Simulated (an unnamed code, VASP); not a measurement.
## One calculation of Be6S, two programs

```
CELL_PARAMETERS angstrom
1.93118 1.11497 5.62194
-1.93118 1.11497 5.62194
0.00000 -2.22993 5.62194
ATOMIC_POSITIONS crystal
Be 0.22167 0.88748 0.55318
Be 0.55318 0.22167 0.88748
Be 0.11252 0.44682 0.77833
Be 0.44682 0.77833 0.11252
Be 0.77833 0.11252 0.44682
Be 0.88748 0.55318 0.22167
S 0.00000 0.00000 0.00000
```

Change from the starting cell: species swapped into the TeF6 type (R-3, No. 148).

Alike in both runs: functional PBE; k mesh 12 × 12 × 12; occupations gaussian, width 0.1 eV; no spin polarisation.

The unnamed code relaxed the structure, and its values are those at the end. VASP's run is a single point on that final structure, the one shown.

```csv
,VASP,unnamed code
version,VASP 6.6.1,unnamed code
potentials or method,"VASP PAW PBE potentials, release 64 (Be, S)","scalar-relativistic, plane waves, PAW"
plane-wave cutoff (eV),520,420
valence electrons in the cell,18,18
```

|  | VASP | unnamed code | unnamed code less VASP |
| --- | --- | --- | --- |
| gap on the k mesh at the Fermi level (eV) | none | none | - |
| pressure (GPa) | 0.1 | 0.0 | -0.08 |
| rms of the force components (eV/Å) | 0.004 | 0.000 | -0.0033 |

A gap of «none» marks a metal or a gap that the smearing closes.

How long it took:

- unnamed code: 150 s of wall time on 1 thread of an Intel Xeon at 2.5 GHz (Skylake/Cascade Lake), started by `dft run input.yaml --threads 1 --pin off --max-ram 2560MiB --backend cpu --events-out ev --progress --plain --runs-dir out`.

Each run was timed once on a shared host, so it is rough. The unnamed code's time covers its whole relaxation, of 4 steps. The unnamed code was a development build. These times show the scale of the cost.
